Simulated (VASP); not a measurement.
# Ge (P6/mmm) in VASP: notebook, part 2 of 2

VASP 6.6.1. The steps go on from the part before.

## (3) Single point, PBE

This run uses another cell than the first one, of 19.22 Å³/atom.

Input file INCAR:

```
ALGO = Normal ; EDIFF = 1E-6
ENCUT = 500 ; GGA = PE
GGA_COMPAT = False ; ISIF = 2
ISMEAR = 0 ; LASPH = True
LCHARG = True ; LELF = True
LREAL = False ; LVHAR = True
LWAVE = False ; NBANDS = 28
NELM = 120 ; PREC = Accurate
SIGMA = 0.1
```

Input file KPOINTS:

```
k-points
0
Gamma
  6 6 8
```

Input file POSCAR:

```
Ge
1.0
    4.8274651111      0.0000000000      0.0000000000
   -2.4137325555      4.1807074221      0.0000000000
    0.0000000000      0.0000000000      2.8562598772
Ge
3
Direct
    0.0000000000      0.0000000000      0.0000000000
    0.3333333333      0.6666666667      0.5000000000
    0.6666666667      0.3333333333      0.5000000000
```

Potentials or basis: VASP PAW PBE potentials, release 64 (Ge_d).

Started as:

```sh
> cat potpaw_PBE.64/Ge_d/POTCAR > POTCAR
> mpirun -np 1 vasp_std > vasp.out
```

OUTCAR:

```text
EDIFF = 1E-6
   ENCUT = 500
   GGA = PE
   ISIF = 2
   ISMEAR = 0
   LASPH = True
   LREAL = False
   NELM = 120
   PREC = Accurate

 ion  position               nearest neighbor table
   1  0.000  0.000  0.000-
   2  0.333  0.667  0.500-   3 2.79   3 2.79   3 2.79
   3  0.667  0.333  0.500-   2 2.79   2 2.79   2 2.79

  LATTYP: Found a hexagonal cell.
 ALAT       =     4.8274651111
 C/A-ratio  =     0.5916686732

  Lattice vectors:

 A1 = (   4.8274651111,   0.0000000000,   0.0000000000)
 A2 = (  -2.4137325555,   4.1807074221,   0.0000000000)
 A3 = (   0.0000000000,   0.0000000000,   2.8562598772)

Analysis of symmetry for initial positions (statically):
=====================================================================
 Subroutine PRICEL returns:
 Original cell was already a primitive cell.

 Routine SETGRP: Setting up the symmetry group for a
 hexagonal supercell.

 Subroutine GETGRP returns: Found 24 space group operations
 (whereof 24 operations were pure point group operations)
 out of a pool of 24 trial point group operations.
[... 162 lines left out ...]
  free energy    TOTEN  =       -12.62882879 eV

  energy without entropy =      -12.62311547  energy(sigma->0) =      -12.62597213

 E-fermi :   6.5922     XC(G=0): -11.2001

 val. band max:        6.5608762698   @ k =   0.3333   0.1667   0.5000
 cond. band min:       6.6762256169   @ k =   0.1667   0.0000   0.3750
 fundamental gap:      0.1153493470
 Fermi energy:         6.5922313433

 k-point     1 :       0.0000    0.0000    0.0000
  band No.  band energies     occupation
      1     -18.3079      2.00000
      2     -18.2565      2.00000
      3     -18.2565      2.00000
      4     -18.2164      2.00000
      5     -18.2164      2.00000
      6     -18.1534      2.00000
[... 733 lines left out ...]
     27      12.1064      0.00000
     28      14.8363      0.00000

 [... further k-points ...]

------------------------ aborting loop because EDIFF is reached ----------------------------------------

  FORCE on cell =-STRESS in cart. coord.  units (eV):
  Direction    XX          YY          ZZ          XY          YZ          ZX
  --------------------------------------------------------------------------------------
  -------------------------------------------------------------------------------------
  Total        0.1491013      0.1491013      0.0710877      0.0000000      0.0000000      0.0000000
  in kB        4.1440531      4.1440531      1.9757780      0.0000000      0.0000000      0.0000000
  external PRESSURE =       3.4212947 kB  Pullay stress =       0.0000000 kB

 VOLUME and BASIS-vectors are now :
 -----------------------------------------------------------------------------
  energy-cutoff  :      500.00
  volume of cell :       57.65
      direct lattice vectors                 reciprocal lattice vectors
     4.827465111  0.000000000  0.000000000     0.207148053  0.119596984  0.000000000
    -2.413732556  4.180707422  0.000000000     0.000000000  0.239193969  0.000000000
     0.000000000  0.000000000  2.856259877     0.000000000  0.000000000  0.350108198

 POSITION                                       TOTAL-FORCE (eV/Angst)
 -----------------------------------------------------------------------------------
      0.00000      0.00000      0.00000         0.000000      0.000000      0.000000
     -0.00000      2.78714      1.42813        -0.000000      0.000000     -0.000000
      2.41373      1.39357      1.42813         0.000000      0.000000      0.000000
 -----------------------------------------------------------------------------------
    total drift:                                0.000000      0.000000     -0.000000

  FREE ENERGIE OF THE ION-ELECTRON SYSTEM (eV)
  ---------------------------------------------------
  free  energy   TOTEN  =       -12.6288287946 eV

  energy  without entropy=      -12.6231154711  energy(sigma->0) =      -12.62597213
```

OSZICAR:

```text
N       E                     dE             d eps       ncg     rms          rms(c)
DAV:   1     0.302944208322E+03    0.30294E+03   -0.20868E+04  2288   0.419E+03
DAV:   2     0.356997045195E+02   -0.26724E+03   -0.26178E+03  1968   0.676E+02
DAV:   3    -0.106399076962E+02   -0.46340E+02   -0.45652E+02  2152   0.174E+02
DAV:   4    -0.126435897776E+02   -0.20037E+01   -0.19922E+01  2300   0.417E+01
DAV:   5    -0.126772738754E+02   -0.33684E-01   -0.33681E-01  2088   0.599E+00    0.200E+00
DAV:   6    -0.126410507907E+02    0.36223E-01   -0.46879E-02  2904   0.742E+00    0.111E+00
DAV:   7    -0.126296057346E+02    0.11445E-01   -0.42108E-02  2464   0.256E+00    0.175E-01
DAV:   8    -0.126288156349E+02    0.79010E-03   -0.41364E-03  2392   0.125E+00    0.623E-02
DAV:   9    -0.126288187494E+02   -0.31146E-05   -0.54227E-04  2108   0.352E-01    0.298E-02
DAV:  10    -0.126288277511E+02   -0.90016E-05   -0.33027E-05  2392   0.597E-02    0.656E-03
DAV:  11    -0.126288290711E+02   -0.13201E-05   -0.33793E-06  1952   0.289E-02    0.124E-03
DAV:  12    -0.126288287946E+02    0.27652E-06   -0.37648E-07  1124   0.871E-03
   1 F= -.12628829E+02 E0= -.12625972E+02  d E =-.571332E-02
```

Run time: 36 s. Hardware: 1 thread of AMD EPYC 7R13 (Zen 3), shared host; peak memory 0.16 GiB.

What came out:

```
Free energy            : -12.6288 eV
Pressure               : 0.3 GPa
Band gap on the k mesh : zero (bands 21 and 22 overlap by 4.68 eV)
```

Stress tensor (GPa, compression positive):
```
0.41 0.00 0.00
0.00 0.41 0.00
0.00 0.00 0.20
```

Levels at points of the mesh, in eV from the Fermi level:
```tsv
k point	band 18	band 19	band 20	band 21	band 22	band 23	band 24	band 25
(0.00, 0.00, 0.00)	-6.27	-3.17	-3.17	-3.03	-3.03	4.31	8.18	8.77
(0.50, 0.00, 0.00)	-7.66	-5.31	1.11	1.27	2.93	3.31	4.70	6.27
(0.00, 0.00, 0.50)	-2.75	-1.65	-1.24	-0.55	-0.50	-0.50	1.04	1.04
(0.50, 0.00, 0.50)	-6.62	-4.73	-2.99	-2.01	-1.66	0.20	4.07	4.73
```

## (4) Relaxation of cell and atoms, PBE

Input file INCAR:

```
SYSTEM = Ge
PREC = Accurate
ENCUT = 500
EDIFF = 1E-7
ISMEAR = 0
SIGMA = 0.1
LREAL = .FALSE.
LASPH = .TRUE.
NELM = 120
ALGO = Normal
ISIF = 3
LWAVE = .FALSE.
LCHARG = .FALSE.
GGA = PE
IBRION = 2
NSW = 80
EDIFFG = -0.05
GGA_COMPAT = .FALSE.
NELMIN = 4
```

Input file KPOINTS:

```
regular mesh
0
G
  6 6 8
  0 0 0
```

Input file POSCAR:

```
Ge
1.0
    3.7685868210      0.0000000000      0.0000000000
   -1.8842934105      3.2636919233      0.0000000000
    0.0000000000      0.0000000000      2.3306483036
Ge
3
Direct
    0.0000000000      0.0000000000      0.0000000000
    0.3333333333      0.6666666667      0.5000000000
    0.6666666667      0.3333333333      0.5000000000
```

Started as:

```sh
> cat potpaw_PBE.64/Ge_d/POTCAR > POTCAR
> mpirun -np 1 vasp_std > vasp.out
```

Wall time 2.6 min (1 thread of AMD EPYC 7R13 (Zen 3), shared host); peak memory 0.12 GiB.

The run converged. Its results:

- Free energy: -12.5564 eV
- Relaxed volume: 19.14 Å³/atom
- Relaxed cell: a = 4.816 Å, b = 4.816 Å, c = 2.858 Å, α = 90.00°, β = 90.00°, γ = 120.00°
- Space group after relaxing (to 0.1 Å): P6/mmm (No. 191)
- Pressure after relaxing: 0.1 GPa
- Band gap on the k mesh: zero (bands 21 and 22 overlap by 4.71 eV)

Stress tensor (GPa, compression positive):
```
 0.20  0.00  0.00
 0.00  0.20  0.00
 0.00  0.00 -0.06
```

Final structure:
```xyz
3
Lattice="4.8161 0.0000 0.0000 -2.4081 4.1709 0.0000 0.0000 0.0000 2.8580" Properties=species:S:1:pos:R:3 pbc="T T T"
Ge    2.4081    4.1709    0.0000
Ge    0.0000    2.7806    1.4290
Ge    2.4081    1.3903    1.4290
```

Levels at points of the mesh, in eV from the Fermi level:
| k point | band 17 | band 18 | band 19 | band 20 | band 21 | band 22 | band 23 | band 24 | band 25 |
| --- | --- | --- | --- | --- | --- | --- | --- | --- | --- |
| (0.00, 0.00, 0.00) | -6.54 | -6.24 | -3.17 | -3.17 | -3.03 | -3.03 | 4.25 | 8.13 | 8.83 |
| (0.50, 0.00, 0.00) | -10.94 | -7.65 | -5.33 | 1.15 | 1.31 | 2.96 | 3.34 | 4.74 | 6.24 |
| (0.00, 0.00, 0.50) | -7.90 | -2.73 | -1.62 | -1.22 | -0.53 | -0.51 | -0.51 | 1.03 | 1.03 |
| (0.50, 0.00, 0.50) | -6.64 | -6.64 | -4.75 | -2.99 | -2.00 | -1.68 | 0.19 | 4.10 | 4.77 |

Caveat: the volume moved by over 15 % at a fixed basis, so the end points are rough.

## (5) Summary

| task | cell | gap on the mesh (eV) | pressure (GPa) |
| --- | --- | --- | --- |
| single point | a = 3.769, b = 3.769, c = 2.331 Å, angles 90.0, 90.0, 120.0°, 3 atoms | none | 227.3 |
| single point | a = 4.827, b = 4.827, c = 2.856 Å, angles 90.0, 90.0, 120.0°, 3 atoms | none | 0.3 |
| relaxation of cell and atoms | relaxed from a = 3.769, b = 3.769, c = 2.331 Å, angles 90.0, 90.0, 120.0°, 3 atoms | none | 0.1 |

Alike in all rows: level PBE; potentials or basis VASP PAW PBE potentials, release 64 (Ge_d); no spin polarisation; k mesh 6 × 6 × 8; cutoff (eV) 500; smearing gaussian 0.1 eV.

Caveats: the stress differs along the axes, from 205 to 238 GPa (at least some runs); the volume moved by over 15 % at a fixed basis, so the end points are rough (at least some runs).

Total energies depend on the potentials used, so only differences within one code and one set of settings carry meaning.

The gap in the log of VASP goes by the Fermi energy; the results here count the filled bands.